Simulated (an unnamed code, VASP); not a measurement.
## One calculation of Cr, two programs

```
Cr
1.0
     2.46806    0.00000    0.00000
    -1.23403    2.13741    0.00000
     0.00000    0.00000    4.40258
Cr
2
Direct
  0.33333 0.66667 0.25000
  0.66667 0.33333 0.75000
```

Alike in both runs: task single point; functional LDA; k mesh 17 × 17 × 8; occupations fermi-dirac, width 0.1 eV; no spin polarisation.

```csv
,VASP,unnamed code
version,VASP 6.6.1,unnamed code
potentials or method,"VASP PAW LDA potentials, release 64 (Cr_pv), cutoff 520 eV","plane waves (420 eV) with PAW, scalar-relativistic"
valence electrons in the cell,24,28
```

|  | VASP | unnamed code | unnamed code less VASP |
| --- | --- | --- | --- |
| pressure (GPa) | -9.9 | -9.9 | -0.01 |
| traceless stress, the component that is largest in VASP (GPa) | 0.68 | 0.69 | +0.012 |

LDA's correlation is that of Perdew and Zunger in VASP and of Perdew and Wang (1992) in the unnamed code. VASP's potentials hold 24 valence electrons a cell and the unnamed code's 28, so a difference there can come from the potentials and not from the codes.
